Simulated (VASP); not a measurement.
Crystal: Ag.

```
Ag
1.0
     1.49329   -2.60309   -0.05621
    -4.34252   -2.52379    0.07508
     0.26449   -0.10880  -11.86794
Ag
10
Direct
  0.96590 0.67659 0.18927
  0.51359 0.14847 0.20129
  0.97417 0.00495 0.01226
  0.53039 0.47239 0.99320
  0.53048 0.83639 0.78895
  0.06108 0.34161 0.80855
  0.99217 0.67840 0.59404
  0.46776 0.17820 0.61099
  0.48758 0.84718 0.39607
  0.97687 0.31582 0.40539
```

| Item | Value |
| --- | --- |
| Program | VASP 6.6.1 |
| Task | relaxation of cell and atoms |
| Functional | PBE |
| Potentials or basis | VASP PAW PBE potentials, release 64 (Ag) |
| Cutoff | 600 eV |
| k mesh | 8 × 4 × 2 |
| Occupations | gaussian, width 0.2 eV |
| Spin | no spin polarisation |

At the start: pressure 2.1 GPa; volume 17.88 Å³/atom.

Question: Where does the relaxation end?

Answer: Over 23 steps the energy falls by 57.5 meV/atom and the volume is 17.84 Å³/atom (-0.2 %); space group P1 (No. 1, to 0.1 Å) before, C2/m (No. 12, to 0.1 Å).

Step by step:
```csv
step,energy change (eV),largest force (eV/Å),pressure (GPa),volume (Å³)
1,0.0000,1.4101,2.08,178.78
2,-0.3116,0.5741,-2.06,184.82
3,-0.3323,0.3814,-3.12,186.99
4,-0.4898,0.3188,-0.16,179.48
5,-0.4938,0.3409,0.50,178.17
6,-0.5264,0.2382,0.29,178.33
7,-0.5482,0.1883,0.06,178.56
8,-0.5484,0.1850,0.07,178.58
9,-0.5600,0.1042,-0.12,178.91
10,-0.5645,0.0820,-0.29,179.21
11,-0.5648,0.0871,-0.37,179.30
12,-0.5669,0.0751,0.57,177.49
13,-0.5676,0.0817,0.25,178.09
14,-0.5711,0.0500,0.15,178.26
15,-0.5722,0.0493,0.08,178.39
16,-0.5730,0.0336,-0.16,178.87
17,-0.5731,0.0327,-0.22,178.95
18,-0.5736,0.0278,-0.14,178.81
19,-0.5739,0.0339,-0.06,178.65
20,-0.5740,0.0641,0.11,178.34
21,-0.5741,0.0475,0.01,178.49
22,-0.5744,0.0371,0.02,178.45
23,-0.5749,0.0237,0.08,178.38
```

Final structure:
```
Ag
1.0
     1.48412   -2.57365    0.00017
    -4.34271   -2.51146    0.00598
     0.00494    0.00612  -11.96889
Ag
10
Direct
  0.99521 0.66388 0.19968
  0.49609 0.16312 0.19974
  0.00577 0.99792 0.00002
  0.50613 0.49799 0.99986
  0.50757 0.83546 0.80028
  0.00789 0.33550 0.80045
  0.99979 0.67266 0.60045
  0.49940 0.17245 0.60017
  0.49105 0.83036 0.39977
  0.99110 0.33065 0.39958
```

The PBE cell relaxation behind this (10 atoms in its input) took 2.3 h (wall time) on one MPI rank of virtual AMD Turin. The command was `mpirun -np 1 vasp_std > vasp.out`. The host was shared with other jobs.
